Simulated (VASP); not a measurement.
# Co (P6/mmm) in VASP: a series of runs

Runs on Co. Level: PBE. Tasks: relaxation of cell and atoms, single point.

Everything below comes from runs of VASP 6.6.1. Logs are shortened: lines on timing, memory, paths and dates and some standing lists are left out, and cuts for length are marked.

**1. The cell of the first run**

Symmetry: P6/mmm, No. 191, hexagonal system. Conventional cell: a = 3.970 Å, b = 3.970 Å, c = 2.434 Å, α = 90.00°, β = 90.00°, γ = 120.00°. Within 3.2 Å of Co (site symmetry 6/mmm) lie 14 Co at 2.43 to 2.60 Å. Co (site symmetry -6m2) has 11 Co at 2.29 to 2.60 Å within 3.0 Å.

This isn't the form of Co at room conditions, which is hcp.

**2. Relaxation of cell and atoms, PBE**

File INCAR:

```
ALGO     = Normal         # electronic algorithm
EDIFF    = 1E-7           # SCF threshold, eV
EDIFFG   = -0.01          # ionic threshold
ENCUT    = 600            # plane-wave cutoff, eV
GGA      = PE             # functional
IBRION   = 2              # ionic algorithm
ISIF     = 3              # what is computed and relaxed
ISMEAR   = -1             # smearing method
LASPH    = T              # aspherical terms in the spheres
LCHARG   = F              # write CHGCAR
LREAL    = F              # projectors in reciprocal space
LWAVE    = F              # write WAVECAR
NELM     = 100            # most SCF steps
NSW      = 80             # ionic steps
PREC     = Accurate       # precision mode
SIGMA    = 0.1            # smearing width, eV
```

File KPOINTS:

```
k-points
0
Gamma
  9 9 13
```

File POSCAR:

```
Co
1.0
    3.9701439143      0.0000000000      0.0000000000
   -1.9850719572      3.4382454865      0.0000000000
    0.0000000000      0.0000000000      2.4336982195
Co
3
Direct
    0.0000000000      0.0000000000      0.0000000000
    0.3333333333      0.6666666667      0.5000000000
    0.6666666667      0.3333333333      0.5000000000
```

Potentials or basis: VASP PAW PBE potentials, release 64 (Co).

Started as:

```sh
$ cat potpaw_PBE.64/Co/POTCAR > POTCAR
$ mpirun -np 1 vasp_std > vasp.out
```

OUTCAR:

```text
EDIFF = 1E-7
   EDIFFG = -0.01
   ENCUT = 600
   GGA = PE
   IBRION = 2
   ISIF = 3
   ISMEAR = -1
   LASPH = T
   LREAL = F
   NELM = 100
   NSW = 80
   PREC = Accurate

 ion  position               nearest neighbor table
   1  0.000  0.000  0.000-   2 2.60   3 2.60   2 2.60   3 2.60   3 2.60   3 2.60   2 2.60   2 2.60
                             3 2.60   3 2.60   2 2.60   2 2.60
   2  0.333  0.667  0.500-   3 2.29   3 2.29   3 2.29   1 2.60   1 2.60   1 2.60   1 2.60   1 2.60
                             1 2.60
   3  0.667  0.333  0.500-   2 2.29   2 2.29   2 2.29   1 2.60   1 2.60   1 2.60   1 2.60   1 2.60
                             1 2.60

  LATTYP: Found a hexagonal cell.
 ALAT       =     3.9701439143
 C/A-ratio  =     0.6130000000

  Lattice vectors:

 A1 = (   3.9701439143,   0.0000000000,   0.0000000000)
 A2 = (  -1.9850719572,   3.4382454865,   0.0000000000)
 A3 = (   0.0000000000,   0.0000000000,   2.4336982195)

Analysis of symmetry for initial positions (statically):
=====================================================================
 Subroutine PRICEL returns:
 Original cell was already a primitive cell.

 Routine SETGRP: Setting up the symmetry group for a
 hexagonal supercell.

 Subroutine GETGRP returns: Found 24 space group operations
 (whereof 24 operations were pure point group operations)
 out of a pool of 24 trial point group operations.

The static configuration has the point symmetry D_6h.

Analysis of symmetry for dynamics (positions and initial velocities):
=====================================================================
 Subroutine PRICEL returns:
 Original cell was already a primitive cell.

 Routine SETGRP: Setting up the symmetry group for a
 hexagonal supercell.

 Subroutine GETGRP returns: Found 24 space group operations
 (whereof 24 operations were pure point group operations)
 out of a pool of 24 trial point group operations.

The dynamic configuration has the point symmetry D_6h.

 Subroutine INISYM returns: Found 24 space group operations
 (whereof 24 operations are pure point group operations),
 and found     1 'primitive' translations

----------------------------------------------------------------------------------------

                                     Primitive cell

  volume of cell :      33.2208

  direct lattice vectors                    reciprocal lattice vectors
     3.970143914  0.000000000  0.000000000     0.251880038  0.145423008  0.000000000
    -1.985071957  3.438245487  0.000000000     0.000000000  0.290846015  0.000000000
     0.000000000  0.000000000  2.433698220     0.000000000  0.000000000  0.410897289

  length of vectors
     3.970143914  3.970143914  2.433698220     0.290846015  0.290846015  0.410897289

  position of ions in fractional coordinates (direct lattice)
     0.000000000  0.000000000  0.000000000
     0.333333333  0.666666667  0.500000000
     0.666666667  0.333333333  0.500000000

  ion indices of the primitive-cell ions
   primitive index   ion index
                 1           1
                 2           2
                 3           3

----------------------------------------------------------------------------------------

 KPOINTS: k-points

Automatic generation of k-mesh.
 Grid dimensions read from file:
 generate k-points for:    9    9   13

 Generating k-lattice:

  Cartesian coordinates                     Fractional coordinates (reciprocal lattice)
     0.027986671  0.016158112  0.000000000     0.111111111 -0.000000000  0.000000000
     0.000000000  0.032316224  0.000000000     0.000000000  0.111111111  0.000000000
     0.000000000  0.000000000  0.031607484     0.000000000  0.000000000  0.076923077

  Length of vectors
     0.032316224  0.032316224  0.031607484

  Shift w.r.t. Gamma in fractional coordinates (k-lattice)
     0.000000000  0.000000000  0.000000000

 Subroutine IBZKPT returns following result:
 ===========================================

 Found     84 irreducible k-points:

 Following reciprocal coordinates:
            Coordinates               Weight
  0.000000  0.000000  0.000000      1.000000
  0.111111 -0.000000  0.000000      6.000000
  0.222222 -0.000000  0.000000      6.000000
  0.333333 -0.000000  0.000000      6.000000
  0.444444 -0.000000  0.000000      6.000000
  0.111111  0.111111  0.000000      6.000000
[... 16 lines left out ...]
  0.333333  0.222222  0.076923     24.000000
  0.333333  0.333333  0.076923      4.000000
 [... further k-points ...]
   k-points           NKPTS =     84   k-points in BZ     NKDIM =     84   number of bands    NBANDS=     17
   number of dos      NEDOS =    301   number of ions     NIONS =      3
   total plane-waves  NPLWV =  20480
   dimension x,y,z NGX =    32 NGY =   32 NGZ =   20
   dimension x,y,z NGXF=    64 NGYF=   64 NGZF=   40
   ions per type =               3
   NGX,Y,Z   is equivalent  to a cutoff of  13.40, 13.40, 13.66 a.u.
   NGXF,Y,Z  is equivalent  to a cutoff of  26.80, 26.80, 27.32 a.u.
 SYSTEM =  unknown system
   PREC   = accura    normal or accurate (medium, high low for compatibility)
   ISTART =      0    job   : 0-new  1-cont  2-samecut
   ICHARG =      2    charge: 1-file 2-atom 10-const
   ISPIN  =      1    spin polarized calculation?
   LNONCOLLINEAR =      F non collinear calculations
   LSORBIT =      F    spin-orbit coupling
   LASPH  =      T    aspherical Exc in radial PAW
   ENCUT  =  600.0 eV  44.10 Ry    6.64 a.u.   7.93  7.93  4.86*2*pi/ulx,y,z
   NELM   =    100;   NELMIN=  2; NELMDL= -5     # of ELM steps
   EDIFF  = 0.1E-06   stopping-criterion for ELM
   LREAL  =      F    real-space projection
   EDIFFG = -.1E-01   stopping-criterion for IOM
   NSW    =     80    number of steps for IOM
   IBRION =      2    ionic relax: 0-MD 1-quasi-New 2-CG
   NFREE  =      1    steps in history (QN), initial steepest desc. (CG)
   ISIF   =      3    stress and relaxation
   ISYM   =      2    0-nonsym 1-usesym 2-fastsym
   POTIM  = 0.5000    time-step for ionic-motion
   TEBEG  =    0.0;   TEEND  =   0.0 temperature during run
   PSTRESS=    0.0 pullay stress
   NELECT =      27.0000    total number of electrons
   NUPDOWN=      -1.0000    fix difference up-down
   EMIN   =  10.00;   EMAX   =-10.00  energy-range for DOS
   EFERMI =   0.00;   METHOD = LEGACY
   ISMEAR =    -1;   SIGMA  =   0.10  broadening in eV -4-tet -1-fermi 0-gaus
   EFERMI_NEDOS =   21; number of points for ismear=-14 and -15
   IALGO  =     38    algorithm
   IMIX   =      4    mixing-type and parameters
     AMIX     =   0.40;   BMIX     =  1.00
     AMIX_MAG =   1.60;   BMIX_MAG =  1.00
  volume/ion in A,a.u.               =      11.07        74.73
  Fermi-wavevector in a.u.,A,eV,Ry     =   1.527775  2.887077 31.757320  2.334097
  Thomas-Fermi vector in A             =   2.635625
   LORBIT       =      0    0 simple, 1 ext, 2 COOP (PROOUT), +10 PAW based schemes
   GGA     = PE    functional components
   LHFCALC =     F    Hartree Fock is set to
   AEXX    =    0.0000 exact exchange contribution
   IVDW    =     0    specifies the selected vdW correction
   LEPSILON=     F    determine dielectric tensor
   LRPA    =     F    only Hartree local field effects (RPA)
 conjugate gradient relaxation of ions
 non-spin polarized calculation
  energy-cutoff  :      600.00
  volume of cell :       33.22
 maximum number of plane-waves:      1128
 NGX is ok and might be reduce to    32
   NGX = 15   NGY = 15   NGZ =  9

--------------------------------------- Ionic step        1  -------------------------------------------

 number of electron      27.0000007 magnetization

 Free energy of the ion-electron system (eV)
  ---------------------------------------------------
  ext. energy  EPLUGINS =         0.00000000
  ---------------------------------------------------
  free energy    TOTEN  =       -20.11997568 eV

  energy without entropy =      -19.80179013  energy(sigma->0) =      -19.96088290

 E-fermi :   9.8513     XC(G=0): -13.2895

 val. band max:        9.8508574815   @ k =   0.4444  -0.0000   0.0000
 cond. band min:       9.8525055583   @ k =   0.1111   0.1111   0.2308
 fundamental gap:      0.0016480768
 Fermi energy:         9.8512724219

 k-point     1 :       0.0000    0.0000    0.0000
  band No.  band energies     occupation
      1       1.1834      2.00000
      2       5.9810      2.00000
      3       7.1640      2.00000
      4       7.1640      2.00000
      5       7.1812      2.00000
      6       7.1812      2.00000
[... 9 lines left out ...]
     16      10.2610      0.03268
     17      16.6018      0.00000

 k-point     2 :       0.1111   -0.0000    0.0000
  band No.  band energies     occupation
      1       1.3548      2.00000
      2       5.9921      2.00000
      3       6.7548      2.00000
      4       6.9598      2.00000
      5       7.1724      2.00000
      6       7.5527      2.00000
[... 9 lines left out ...]
     16      10.2461      0.03786
     17      14.5737      0.00000
[... 564 lines left out ...]
 VOLUME and BASIS-vectors are now :
 -----------------------------------------------------------------------------
  energy-cutoff  :      600.00
  volume of cell :       31.58
      direct lattice vectors                 reciprocal lattice vectors
     3.902688695  0.000000000  0.000000000     0.256233607  0.147936542 -0.000000000
    -1.951344348  3.379827553 -0.000000000    -0.000000000  0.295873084 -0.000000000
     0.000000000  0.000000000  2.394450722    -0.000000000  0.000000000  0.417632316

 POSITION                                       TOTAL-FORCE (eV/Angst)
 -----------------------------------------------------------------------------------
      0.00000      0.00000      0.00000         0.000000     -0.000000      0.000000
     -0.00000      2.25322      1.19723        -0.000000      0.000000     -0.000000
      1.95134      1.12661      1.19723         0.000000     -0.000000      0.000000
 -----------------------------------------------------------------------------------
    total drift:                               -0.000000      0.000000      0.000000

  FREE ENERGIE OF THE ION-ELECTRON SYSTEM (eV)
  ---------------------------------------------------
  free  energy   TOTEN  =       -20.1757093701 eV

  energy  without entropy=      -19.8766435514  energy(sigma->0) =      -20.02617646

--------------------------------------- Ionic step        5  -------------------------------------------

 number of electron      27.0000003 magnetization

 Free energy of the ion-electron system (eV)
  ---------------------------------------------------
  ext. energy  EPLUGINS =         0.00000000
  ---------------------------------------------------
  free energy    TOTEN  =       -20.17574775 eV

  energy without entropy =      -19.87638905  energy(sigma->0) =      -20.02606840

 E-fermi :  10.5970     XC(G=0): -13.5817

 val. band max:       10.5966980776   @ k =   0.4444  -0.0000   0.0000
 cond. band min:      10.5971567740   @ k =   0.1111   0.1111   0.2308
 fundamental gap:      0.0004586963
 Fermi energy:        10.5970123530

 k-point     1 :       0.0000    0.0000    0.0000
  band No.  band energies     occupation
      1       1.6010      2.00000
      2       6.4405      2.00000
      3       7.7178      2.00000
      4       7.7178      2.00000
      5       7.7299      2.00000
      6       7.7299      2.00000
[... 9 lines left out ...]
     16      11.0396      0.02363
     17      17.6108      0.00000

 k-point     2 :       0.1111   -0.0000    0.0000
  band No.  band energies     occupation
      1       1.7789      2.00000
      2       6.4556      2.00000
      3       7.2792      2.00000
      4       7.4940      2.00000
      5       7.7314      2.00000
      6       8.1312      2.00000
[... 9 lines left out ...]
     16      11.0235      0.02772
     17      15.5304      0.00000
[... 453 lines left out ...]
 VOLUME and BASIS-vectors are now :
 -----------------------------------------------------------------------------
  energy-cutoff  :      600.00
  volume of cell :       31.62
      direct lattice vectors                 reciprocal lattice vectors
     3.905807169  0.000000000 -0.000000000     0.256029025  0.147818426  0.000000000
    -1.952903585  3.382528231 -0.000000000    -0.000000000  0.295636853  0.000000000
     0.000000000 -0.000000000  2.393070945     0.000000000  0.000000000  0.417873111

 POSITION                                       TOTAL-FORCE (eV/Angst)
 -----------------------------------------------------------------------------------
     -1.95290      3.38253      2.39307        -0.000000     -0.000000      0.000000
     -0.00000      2.25502      1.19654        -0.000000      0.000000      0.000000
      1.95290      1.12751      1.19654         0.000000      0.000000      0.000000
 -----------------------------------------------------------------------------------
    total drift:                               -0.000000      0.000000      0.000000

  FREE ENERGIE OF THE ION-ELECTRON SYSTEM (eV)
  ---------------------------------------------------
  free  energy   TOTEN  =       -20.1757477536 eV

  energy  without entropy=      -19.8763890519  energy(sigma->0) =      -20.02606840

 reached required accuracy - stopping structural energy minimisation
```

Wall time 6.2 min (1 thread of AMD EPYC 7R43 (Zen 3), shared host); peak memory 0.16 GiB.

What came out:

| Quantity | Value |
| --- | --- |
| Free energy | -20.1757 eV |
| Relaxed volume | 10.54 Å³/atom |
| Relaxed cell | a = 3.906 Å, b = 3.906 Å, c = 2.393 Å, α = 90.00°, β = 90.00°, γ = 120.00° |
| Space group after relaxing (to 0.1 Å) | P6/mmm (No. 191) |
| Energy gained by relaxing | 18.6 meV/atom |
| Ionic steps | 5 |
| Pressure after relaxing | -0.1 GPa |
| Band gap on the k mesh | zero (an odd number of electrons rules out a gap without spin polarisation) |

The path:
```
step  energy change (eV)  largest force (eV/Å)  pressure (GPa)  volume (Å³)
   1              0.0000                0.0000          -10.46        33.22
   2              0.0227                0.0000           15.30        29.86
   3             -0.0557                0.0000           -0.12        31.62
   4             -0.0557                0.0000            0.12        31.58
   5             -0.0558                0.0000           -0.11        31.62
```

Final structure:
```cif
data_structure
_symmetry_space_group_name_H-M 'P 1'
_symmetry_Int_Tables_number 1
_cell_length_a 3.9058
_cell_length_b 3.9058
_cell_length_c 2.3931
_cell_angle_alpha 90.000
_cell_angle_beta 90.000
_cell_angle_gamma 120.000
_cell_volume 31.62
loop_
_atom_site_label
_atom_site_type_symbol
_atom_site_fract_x
_atom_site_fract_y
_atom_site_fract_z
_atom_site_occupancy
Co1 Co 0.00000 0.00000 0.00000 1
Co2 Co 0.33333 0.66667 0.50000 1
Co3 Co 0.66667 0.33333 0.50000 1
```

Caveat: the run has no spin polarisation. Spin polarisation is off, so any magnetic state and its effect on volume and gap are missing.

[end of part 1 of 3]
